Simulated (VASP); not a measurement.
# PdAuC4N4 (P-43m) in VASP: relaxation of cell and atoms with PBE

Aim: the relaxation of cell and atoms of PdAuC4N4 with PBE.

Program: VASP 6.6.1. These are calculated values, not measurements. Logs are shortened: lines on timing, memory, paths and dates and some standing lists are left out, and cuts for length are marked.

### Step 1. The cell of the first run

Symmetry: P-43m, No. 215, cubic system. The conventional cell has a = 5.909 Å, b = 5.909 Å, c = 5.909 Å, α = 90.00°, β = 90.00°, γ = 90.00°. Pd (site symmetry -43m) has 4 N at 2.03 Å within 2.7 Å. Within 1.6 Å of C (site symmetry 3m) lie 1 N at 1.17 Å. Au (site symmetry -43m) has 4 C at 1.92 Å within 2.5 Å. Within 1.6 Å of N (site symmetry 3m) lie 1 C at 1.17 Å.

### Step 2. Relaxation of cell and atoms, PBE, collinear spin

INCAR

```
  PREC = Accurate
  ENCUT = 600
  EDIFF = 1E-6
  ISMEAR = 0
  SIGMA = 0.1
  LREAL = F
  LASPH = T
  NELM = 150
  ALGO = Normal
  ISIF = 3
  LWAVE = F
  LCHARG = F
  ISPIN = 2
  MAGMOM = 1 0 0 0 0 1 0 0 0 0
  LORBIT = 11
  LMAXMIX = 4
  GGA = PE
  IBRION = 2
  NSW = 90
  EDIFFG = -0.04
```

KPOINTS

```
regular mesh
0
Gamma
  4 4 4
```

POSCAR

```
PdAuC4N4
1.0
    5.9086026500      0.0000000000      0.0000000000
    0.0000000000      5.9086026500      0.0000000000
    0.0000000000      0.0000000000      5.9086026500
Pd C Au N
1 4 1 4
Direct
    0.5000000000      0.5000000000      0.5000000000
    0.1873167900      0.1873167900      0.1873167900
    0.1873167900      0.8126832100      0.8126832100
    0.8126832100      0.1873167900      0.8126832100
    0.8126832100      0.8126832100      0.1873167900
    0.0000000000      0.0000000000      0.0000000000
    0.3016415900      0.3016415900      0.3016415900
    0.3016415900      0.6983584100      0.6983584100
    0.6983584100      0.3016415900      0.6983584100
    0.6983584100      0.6983584100      0.3016415900
```

Potentials or basis: VASP PAW PBE potentials, release 64 (Pd, C, Au, N).

On the command line:

```sh
cat potpaw_PBE.64/Pd/POTCAR potpaw_PBE.64/C/POTCAR potpaw_PBE.64/Au/POTCAR potpaw_PBE.64/N/POTCAR > POTCAR
mpirun -np 1 vasp_std > vasp.out
```

OUTCAR:

```text
PREC = Accurate
   ENCUT = 600
   EDIFF = 1E-6
   ISMEAR = 0
   LREAL = F
   LASPH = T
   NELM = 150
   ISIF = 3
   ISPIN = 2
   LORBIT = 11
   GGA = PE
   IBRION = 2
   NSW = 90
   EDIFFG = -0.04

 ion  position               nearest neighbor table
   1  0.500  0.500  0.500-   7 2.03   8 2.03   9 2.03  10 2.03
   2  0.187  0.187  0.187-   7 1.17   6 1.92
   3  0.187  0.813  0.813-   8 1.17   6 1.92
   4  0.813  0.187  0.813-   9 1.17   6 1.92
   5  0.813  0.813  0.187-  10 1.17   6 1.92
   6  0.000  0.000  0.000-   2 1.92   3 1.92   4 1.92   5 1.92
   7  0.302  0.302  0.302-   2 1.17   1 2.03
   8  0.302  0.698  0.698-   3 1.17   1 2.03
   9  0.698  0.302  0.698-   4 1.17   1 2.03
  10  0.698  0.698  0.302-   5 1.17   1 2.03

  LATTYP: Found a simple cubic cell.
 ALAT       =     5.9086026500

  Lattice vectors:

 A1 = (   5.9086026500,   0.0000000000,   0.0000000000)
 A2 = (   0.0000000000,   5.9086026500,   0.0000000000)
 A3 = (   0.0000000000,   0.0000000000,   5.9086026500)

Analysis of symmetry for initial positions (statically):
=====================================================================
 Subroutine PRICEL returns:
 Original cell was already a primitive cell.

 Routine SETGRP: Setting up the symmetry group for a
 simple cubic supercell.

 Subroutine GETGRP returns: Found 24 space group operations
 (whereof 24 operations were pure point group operations)
 out of a pool of 48 trial point group operations.

The static configuration has the point symmetry T_d .

Analysis of symmetry for dynamics (positions and initial velocities):
=====================================================================
 Subroutine PRICEL returns:
 Original cell was already a primitive cell.

 Routine SETGRP: Setting up the symmetry group for a
 simple cubic supercell.

 Subroutine GETGRP returns: Found 24 space group operations
 (whereof 24 operations were pure point group operations)
 out of a pool of 48 trial point group operations.

The dynamic configuration has the point symmetry T_d .

Analysis of structural, dynamic, and magnetic symmetry:
=====================================================================
 Subroutine PRICEL returns:
 Original cell was already a primitive cell.

 Routine SETGRP: Setting up the symmetry group for a
 simple cubic supercell.

 Subroutine GETGRP returns: Found 24 space group operations
 (whereof 24 operations were pure point group operations)
 out of a pool of 48 trial point group operations.

The overall configuration has the point symmetry T_d .

 Subroutine INISYM returns: Found 24 space group operations
 (whereof 24 operations are pure point group operations),
 and found     1 'primitive' translations

----------------------------------------------------------------------------------------

                                     Primitive cell

  volume of cell :     206.2787

  direct lattice vectors                    reciprocal lattice vectors
     5.908602650  0.000000000  0.000000000     0.169244754  0.000000000  0.000000000
     0.000000000  5.908602650  0.000000000     0.000000000  0.169244754  0.000000000
     0.000000000  0.000000000  5.908602650     0.000000000  0.000000000  0.169244754

  length of vectors
     5.908602650  5.908602650  5.908602650     0.169244754  0.169244754  0.169244754

  position of ions in fractional coordinates (direct lattice)
     0.500000000  0.500000000  0.500000000
     0.187316790  0.187316790  0.187316790
     0.187316790  0.812683210  0.812683210
     0.812683210  0.187316790  0.812683210
     0.812683210  0.812683210  0.187316790
     0.000000000  0.000000000  0.000000000
     0.301641590  0.301641590  0.301641590
     0.301641590  0.698358410  0.698358410
     0.698358410  0.301641590  0.698358410
     0.698358410  0.698358410  0.301641590

  ion indices of the primitive-cell ions
   primitive index   ion index
                 1           1
                 2           2
                 3           3
                 4           4
                 5           5
                 6           6
                 7           7
                 8           8
                 9           9
                10          10

----------------------------------------------------------------------------------------

 KPOINTS: regular mesh

Automatic generation of k-mesh.
 Grid dimensions read from file:
 generate k-points for:    4    4    4

 Generating k-lattice:

  Cartesian coordinates                     Fractional coordinates (reciprocal lattice)
     0.042311188  0.000000000  0.000000000     0.250000000  0.000000000  0.000000000
     0.000000000  0.042311188  0.000000000     0.000000000  0.250000000  0.000000000
     0.000000000  0.000000000  0.042311188     0.000000000  0.000000000  0.250000000

  Length of vectors
     0.042311188  0.042311188  0.042311188

  Shift w.r.t. Gamma in fractional coordinates (k-lattice)
     0.000000000  0.000000000  0.000000000

 Subroutine IBZKPT returns following result:
 ===========================================

 Found     10 irreducible k-points:

 Following reciprocal coordinates:
            Coordinates               Weight
  0.000000  0.000000  0.000000      1.000000
  0.250000  0.000000  0.000000      6.000000
  0.500000  0.000000  0.000000      3.000000
  0.250000  0.250000  0.000000     12.000000
  0.500000  0.250000  0.000000     12.000000
  0.500000  0.500000  0.000000      3.000000
  0.250000  0.250000  0.250000      8.000000
  0.500000  0.250000  0.250000     12.000000
  0.500000  0.500000  0.250000      6.000000
  0.500000  0.500000  0.500000      1.000000
   k-points           NKPTS =     10   k-points in BZ     NKDIM =     10   number of bands    NBANDS=     35
   number of dos      NEDOS =    301   number of ions     NIONS =     10
   total plane-waves  NPLWV = 110592
   dimension x,y,z NGX =    48 NGY =   48 NGZ =   48
   dimension x,y,z NGXF=    96 NGYF=   96 NGZF=   96
   ions per type =               1   4   1   4
   NGX,Y,Z   is equivalent  to a cutoff of  13.51, 13.51, 13.51 a.u.
   NGXF,Y,Z  is equivalent  to a cutoff of  27.01, 27.01, 27.01 a.u.
 SYSTEM =  unknown system
   PREC   = accura    normal or accurate (medium, high low for compatibility)
   ISTART =      0    job   : 0-new  1-cont  2-samecut
   ICHARG =      2    charge: 1-file 2-atom 10-const
   ISPIN  =      2    spin polarized calculation?
   LNONCOLLINEAR =      F non collinear calculations
   LSORBIT =      F    spin-orbit coupling
   LASPH  =      T    aspherical Exc in radial PAW
   ENCUT  =  600.0 eV  44.10 Ry    6.64 a.u.  11.80 11.80 11.80*2*pi/ulx,y,z
   NELM   =    150;   NELMIN=  2; NELMDL= -5     # of ELM steps
   EDIFF  = 0.1E-05   stopping-criterion for ELM
   LREAL  =      F    real-space projection
   EDIFFG = -.4E-01   stopping-criterion for IOM
   NSW    =     90    number of steps for IOM
   IBRION =      2    ionic relax: 0-MD 1-quasi-New 2-CG
   NFREE  =      1    steps in history (QN), initial steepest desc. (CG)
   ISIF   =      3    stress and relaxation
   ISYM   =      2    0-nonsym 1-usesym 2-fastsym
   POTIM  = 0.5000    time-step for ionic-motion
   TEBEG  =    0.0;   TEEND  =   0.0 temperature during run
   PSTRESS=    0.0 pullay stress
   NELECT =      57.0000    total number of electrons
   NUPDOWN=      -1.0000    fix difference up-down
   EMIN   =  10.00;   EMAX   =-10.00  energy-range for DOS
   EFERMI =   0.00;   METHOD = LEGACY
   ISMEAR =     0;   SIGMA  =   0.10  broadening in eV -4-tet -1-fermi 0-gaus
   EFERMI_NEDOS =   21; number of points for ismear=-14 and -15
   IALGO  =     38    algorithm
   IMIX   =      4    mixing-type and parameters
     AMIX     =   0.40;   BMIX     =  1.00
     AMIX_MAG =   1.60;   BMIX_MAG =  1.00
  volume/ion in A,a.u.               =      20.63       139.20
  Fermi-wavevector in a.u.,A,eV,Ry     =   1.066306  2.015025 15.469926  1.137007
  Thomas-Fermi vector in A             =   2.201885
   LORBIT       =     11    0 simple, 1 ext, 2 COOP (PROOUT), +10 PAW based schemes
   GGA     = PE    functional components
   LHFCALC =     F    Hartree Fock is set to
   AEXX    =    0.0000 exact exchange contribution
   IVDW    =     0    specifies the selected vdW correction
   LEPSILON=     F    determine dielectric tensor
   LRPA    =     F    only Hartree local field effects (RPA)
 conjugate gradient relaxation of ions
 spin polarized calculation
 Gauss-broadening in eV      SIGMA  =   0.10
  energy-cutoff  :      600.00
  volume of cell :      206.28
 maximum number of plane-waves:      6931
 NGX is ok and might be reduce to    48

--------------------------------------- Ionic step        1  -------------------------------------------

 number of electron      57.0000006 magnetization       2.0535541

 Free energy of the ion-electron system (eV)
  ---------------------------------------------------
  ext. energy  EPLUGINS =         0.00000000
  ---------------------------------------------------
  free energy    TOTEN  =       -69.00417310 eV

  energy without entropy =      -68.95692996  energy(sigma->0) =      -68.98055153

------------------------ aborting loop because EDIFF is reached ----------------------------------------

  FORCE on cell =-STRESS in cart. coord.  units (eV):
  Direction    XX          YY          ZZ          XY          YZ          ZX
  --------------------------------------------------------------------------------------
  -------------------------------------------------------------------------------------
  Total        9.8202371      9.8202371      9.8202371      0.0000000     -0.0000000      0.0000000
  in kB       76.2742946     76.2742946     76.2742946      0.0000000     -0.0000000      0.0000000
  external PRESSURE =      76.2742946 kB  Pullay stress =       0.0000000 kB
[... 293 lines left out ...]
  energy  without entropy=      -69.7877116894  energy(sigma->0) =      -69.80467792

--------------------------------------- Ionic step        8  -------------------------------------------

 number of electron      56.9999987 magnetization       2.5937555

 Free energy of the ion-electron system (eV)
  ---------------------------------------------------
  ext. energy  EPLUGINS =         0.00000000
  ---------------------------------------------------
  free energy    TOTEN  =       -69.82434736 eV

  energy without entropy =      -69.79099309  energy(sigma->0) =      -69.80767022

 E-fermi :  -1.6752     XC(G=0):  -6.9796

 val. band max:       -1.6955049544   @ k =   0.5000   0.2500   0.0000
 cond. band min:      -1.6702365644   @ k =   0.5000   0.5000   0.5000
 fundamental gap:      0.0252683900
 Fermi energy:        -1.6751700384

 spin component 1

 k-point     1 :       0.0000    0.0000    0.0000
  band No.  band energies     occupation
      1     -18.7449      1.00000
      2     -18.6638      1.00000
      3     -18.6638      1.00000
      4     -18.6638      1.00000
      5      -9.4276      1.00000
      6      -8.9391      1.00000
[... 369 lines left out ...]
     34       3.9210      0.00000
     35       3.9210      0.00000
 Fermi energy:        -1.6751700384

 spin component 2

 k-point     1 :       0.0000    0.0000    0.0000
  band No.  band energies     occupation
      1     -18.5577      1.00000
      2     -18.4749      1.00000
      3     -18.4749      1.00000
      4     -18.4749      1.00000
      5      -9.1978      1.00000
      6      -8.6052      1.00000
[... 406 lines left out ...]
  FREE ENERGIE OF THE ION-ELECTRON SYSTEM (eV)
  ---------------------------------------------------
  free  energy   TOTEN  =       -69.8243473642 eV

  energy  without entropy=      -69.7909930854  energy(sigma->0) =      -69.80767022

 reached required accuracy - stopping structural energy minimisation

 total charge

# of ion       s       p       d       tot
------------------------------------------
    1        0.412   0.585   8.212   9.209
    2        0.955   1.577   0.000   2.531
    3        0.955   1.577   0.000   2.531
    4        0.955   1.577   0.000   2.531
    5        0.955   1.577   0.000   2.531
    6        0.581   0.658   8.547   9.786
    7        1.300   2.558   0.000   3.857
    8        1.300   2.558   0.000   3.857
    9        1.300   2.558   0.000   3.857
   10        1.300   2.558   0.000   3.857
--------------------------------------------------
tot         10.010  17.780  16.759  44.549

 magnetization (x)

# of ion       s       p       d       tot
------------------------------------------
    1        0.002   0.089   1.184   1.275
    2        0.006   0.060   0.000   0.066
    3        0.006   0.060   0.000   0.066
    4        0.006   0.060   0.000   0.066
    5        0.006   0.060   0.000   0.066
    6        0.002   0.061   0.200   0.263
    7        0.014   0.098   0.000   0.112
    8        0.014   0.098   0.000   0.112
    9        0.014   0.098   0.000   0.112
   10        0.014   0.098   0.000   0.112
--------------------------------------------------
tot          0.087   0.781   1.384   2.251
```

It took 32 min on 1 thread of Oxide Virtual Turin-like, shared host; peak memory 0.47 GiB.

Results:

```
Free energy                                           : -69.8243 eV
Relaxed volume                                        : 23.18 Å³/atom
Relaxed cell                                          : a = 6.143 Å, b = 6.143 Å, c = 6.143 Å, α = 90.00°, β = 90.00°, γ = 90.00°
Space group after relaxing (to 0.1 Å)                 : P-43m (No. 215)
Energy gained by relaxing                             : 82.0 meV/atom
Ionic steps                                           : 8
Pressure after relaxing                               : -0.1 GPa
Largest force after relaxing                          : 0.015 eV/Å
Net moment                                            : 2.59 μB per cell
Site moments                                          : Pd +1.27; C +0.07; Au +0.26; N +0.11 μB
Valence electrons inside the program's atomic spheres : Pd 9.21; C 2.53; Au 9.79; N 3.86
```

Forces in eV/Å, atoms in the order of the input:
```
Pd   0.000  0.000  0.000
C    0.006  0.006  0.006
C    0.006 -0.006 -0.006
C   -0.006  0.006 -0.006
C   -0.006 -0.006  0.006
Au   0.000  0.000  0.000
N   -0.009 -0.009 -0.009
N   -0.009  0.009  0.009
N    0.009 -0.009  0.009
N    0.009  0.009 -0.009
```

The path:
| step | energy change (eV) | largest force (eV/Å) | pressure (GPa) | volume (Å³) |
| --- | --- | --- | --- | --- |
| 1 | 0.0000 | 1.5807 | 7.63 | 206.28 |
| 2 | -0.7650 | 1.4046 | -2.20 | 237.01 |
| 3 | -0.7835 | 1.3115 | -1.11 | 232.01 |
| 4 | 1.7963 | 14.8040 | 12.30 | 235.32 |
| 5 | -0.8117 | 0.2737 | -0.01 | 232.37 |
| 6 | -0.8118 | 0.1964 | -0.08 | 232.35 |
| 7 | -0.8175 | 0.1060 | -0.09 | 232.12 |
| 8 | -0.8202 | 0.0154 | -0.10 | 231.83 |

Final structure:
```xyz
10
Lattice="6.1431 0.0000 0.0000 0.0000 6.1431 0.0000 0.0000 0.0000 6.1431" Properties=species:S:1:pos:R:3 pbc="T T T"
Pd    3.0716    3.0716    3.0716
C     1.2023    1.2023    1.2023
C     1.2023    4.9408    4.9408
C     4.9408    1.2023    4.9408
C     4.9408    4.9408    1.2023
Au    0.0000    0.0000    0.0000
N     1.8824    1.8824    1.8824
N     1.8824    4.2608    4.2608
N     4.2608    1.8824    4.2608
N     4.2608    4.2608    1.8824
```

Caveat: spin-orbit coupling is left out, which moves the levels of the heavy elements.
